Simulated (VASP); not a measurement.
Wanted: the native input for a VASP 6.6.1 run.

* Task: single point
* Functional: r2SCAN
* Potentials or basis: VASP PAW PBE potentials, release 64 (Mo_sv, S)
* Cutoff: 550 eV
* k mesh: 7 × 7 × 2
* Occupations: gaussian, width 0.05 eV
* Spin: collinear spin, zero start
* Starting moments: [0.0, 0.0, 0.0, 0.0, 0.0, 0.0] μB
* Hubbard terms: Mo d U = 3.0 eV, J = 0.7 eV
* Dipole correction: no
* LDAUTYPE: 1
* Hund's J: 0.7
* Further INCAR settings: ALGO = Normal; EDIFF = 1e-06; NBANDS = 39

Crystal: MoS2.

```
Mo S
1.0
     3.16100    0.00000    0.00000
    -1.58050    2.73751    0.00000
     0.00000    0.00000   12.29500
Mo S
2 4
Direct
  0.33333 0.66667 0.25000
  0.66667 0.33333 0.75000
  0.33333 0.66667 0.62750
  0.66667 0.33333 0.12750
  0.33333 0.66667 0.87250
  0.66667 0.33333 0.37250
```

One way to write it, as run:

POSCAR

```
MoS2
1.0
    3.1610015200      0.0000000000      0.0000000000
   -1.5805007600      2.7375076200      0.0000000000
    0.0000000000      0.0000000000     12.2949997000
Mo S
2 4
Direct
    0.3333333333      0.6666666667      0.2500000000
    0.6666666667      0.3333333333      0.7500000000
    0.3333333333      0.6666666667      0.6275000000
    0.6666666667      0.3333333333      0.1275000000
    0.3333333333      0.6666666667      0.8725000000
    0.6666666667      0.3333333333      0.3725000000
```

INCAR.step1

```
SYSTEM = MoS2
PREC = Accurate
ENCUT = 550
ISMEAR = 0
SIGMA = 0.05
LREAL = .False.
LASPH = .True.
NELM = 200
ISPIN = 2
MAGMOM = 0 0 0 0 0 0
LMAXMIX = 4
LDAU = .True.
LDAUTYPE = 1
LDAUL = 2 -1
LDAUU = 3 0
LDAUJ = 0.7 0
NBANDS = 39
GGA = PE
ALGO = Normal
EDIFF = 1E-5
LWAVE = .True.
LCHARG = .False.
GGA_COMPAT = .False.
```

INCAR.step2

```
SYSTEM = MoS2
PREC = Accurate
ENCUT = 550
EDIFF = 1E-6
ISMEAR = 0
SIGMA = 0.05
LREAL = .False.
LASPH = .True.
NELM = 200
ALGO = Normal
ISIF = 2
LWAVE = .False.
LCHARG = .False.
ISPIN = 2
MAGMOM = 0 0 0 0 0 0
LORBIT = 11
LMAXMIX = 4
LDAU = .True.
LDAUTYPE = 1
LDAUL = 2 -1
LDAUU = 3 0
LDAUJ = 0.7 0
LDAUPRINT = 1
METAGGA = R2SCAN
LMIXTAU = .True.
NBANDS = 39
ISTART = 1
GGA_COMPAT = .False.
```

KPOINTS

```
regular mesh
0
Gamma
  7 7 2
  0 0 0
```

Potentials or basis: VASP PAW PBE potentials, release 64 (Mo_sv, S).

Launch:

```bash
$ cat potpaw_PBE.64/Mo_sv/POTCAR potpaw_PBE.64/S/POTCAR > POTCAR
$ cp INCAR.step1 INCAR
$ mpirun -np 1 vasp_std > vasp.out
$ cp INCAR.step2 INCAR
$ mpirun -np 1 vasp_std > vasp.out
```

Results of the run:

```
Pressure                                              : 9.3 GPa
Largest force                                         : 1.253 eV/Å
Band gap on the k mesh                                : 1.07 eV (least direct gap 2.15 eV)
Net moment                                            : 0.00 μB per cell
Valence electrons inside the program's atomic spheres : Mo 12.49; S 3.75
```

Caveat: the stress differs along the axes, from 7 to 13 GPa; the PAW data sets were made with another functional, which shifts forces and pressure a little.

Run time: 13 min on 1 thread of Oxide Virtual Turin-like Processor, with other jobs on the host, peak memory 0.31 GiB.
